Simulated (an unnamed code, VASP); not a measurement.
## Two plane-wave programs on Si3N4

The input POSCAR:

```
Si3N4
1.0
    7.6056640558      0.0000000000      0.0000000000
   -3.8028320279      6.5866982850      0.0000000000
    0.0000000000      0.0000000000      2.9347029311
Si N
6 8
Direct
    0.2300182212      0.8244029490      0.7500000000
    0.4056152722      0.2300182212      0.2500000000
    0.8244029490      0.5943847278      0.2500000000
    0.1755970510      0.4056152722      0.7500000000
    0.5943847278      0.7699817788      0.7500000000
    0.7699817788      0.1755970510      0.2500000000
    0.3333333333      0.6666666667      0.7500000000
    0.6666666667      0.3333333333      0.2500000000
    0.9676806465      0.6696079116      0.7500000000
    0.2980727350      0.9676806465      0.2500000000
    0.6696079116      0.7019272650      0.2500000000
    0.3303920884      0.2980727350      0.7500000000
    0.0323193535      0.3303920884      0.2500000000
    0.7019272650      0.0323193535      0.7500000000
```

The input INCAR.step1:

```
PREC = Accurate
ENCUT = 520
ISMEAR = 0
SIGMA = 0.01
LREAL = False
LASPH = True
NELM = 60
NBANDS = 45
GGA = PE
ALGO = Normal
EDIFF = 1E-4
LWAVE = True
LCHARG = False
```

Contents of INCAR.step2:

```
PREC = Accurate
ENCUT = 520
EDIFF = 1E-6
ISMEAR = 0
SIGMA = 0.01
LREAL = False
LASPH = True
NELM = 60
ALGO = Normal
ISIF = 2
LWAVE = False
LCHARG = False
METAGGA = R2SCAN
LMIXTAU = True
NBANDS = 45
ISTART = 1
```

The input KPOINTS:

```
regular mesh
0
Gamma
  6 6 8
```

Input for the unnamed code:

```yaml
crystal:
  lattice:
    - [7.6056640558, 0.0, 0.0]
    - [-3.8028320279, 6.586698285, 0.0]
    - [0.0, 0.0, 2.9347029311]
  atoms:
    - { symbol: Si, position: [0.2300182212, 0.824402949, 0.75] }
    - { symbol: Si, position: [0.4056152722, 0.2300182212, 0.25] }
    - { symbol: Si, position: [0.824402949, 0.5943847278, 0.25] }
    - { symbol: Si, position: [0.175597051, 0.4056152722, 0.75] }
    - { symbol: Si, position: [0.5943847278, 0.7699817788, 0.75] }
    - { symbol: Si, position: [0.7699817788, 0.175597051, 0.25] }
    - { symbol: "N", position: [0.3333333333, 0.6666666667, 0.75] }
    - { symbol: "N", position: [0.6666666667, 0.3333333333, 0.25] }
    - { symbol: "N", position: [0.9676806465, 0.6696079116, 0.75] }
    - { symbol: "N", position: [0.298072735, 0.9676806465, 0.25] }
    - { symbol: "N", position: [0.6696079116, 0.701927265, 0.25] }
    - { symbol: "N", position: [0.3303920884, 0.298072735, 0.75] }
    - { symbol: "N", position: [0.0323193535, 0.3303920884, 0.25] }
    - { symbol: "N", position: [0.701927265, 0.0323193535, 0.75] }
kpoints:
  mp_grid: { grid: [6, 6, 8] }
  band_path:
    path:
      - [0.0, 0.0, 0.0]
      - [0.5, 0.0, 0.0]
      - [0.3333333333, 0.3333333333, 0.0]
      - [0.0, 0.0, 0.5]
      - [0.5, 0.0, 0.5]
      - [0.3333333333, 0.3333333333, 0.5]
      - [0.0, 0.0, 0.177083]
    npoints: 1
hamiltonian:
  xc: r2scan
scf:
  occupations: { method: fixed }
  n_extra_bands: 7
output:
  forces: true
  stress: true
  eigenvalues: true
  write_density: true
  write_potential: true
  elf: true
  volumetric_format: npy
```

Change from the starting cell: uniaxial_z strain +1.0%.

Alike in both runs: task single point; functional r2SCAN; k mesh 6 × 6 × 8; no spin polarisation.

```csv
,VASP,unnamed code
version,VASP 6.6.1,unnamed code
potentials or method,"VASP PAW PBE potentials, release 64 (Si, N)","plane waves, PAW"
plane-wave cutoff (eV),520,500
occupations,"gaussian, width 0.01 eV",fixed
valence electrons in the cell,64,64
```

|  | VASP | unnamed code | unnamed code less VASP |
| --- | --- | --- | --- |
| gap on the k mesh at the Fermi level (eV) | 4.79 | 4.80 | +0.009 |
| pressure (GPa) | -2.7 | -2.6 | +0.16 |
| traceless stress, the component that is largest in VASP (GPa) | -3.01 | -2.95 | +0.058 |

VASP's potentials were made for PBE, not for r2SCAN.

Run times:

|  | unnamed code | VASP |
| --- | --- | --- |
| wall time | 12 s | not given |
| run on | 2 threads | 1 core |
| processor | AMD EPYC 7R13 (Zen 3) | virtual AMD Turin |
| GPUs | 1 NVIDIA H100 GPU | none |
| launch command | not recorded | `mpirun -np 1 vasp_std > vasp.out` |

Each run was timed once on a shared host, so it is rough. A run may also have computed things that aren't shown. The unnamed code was a development build.
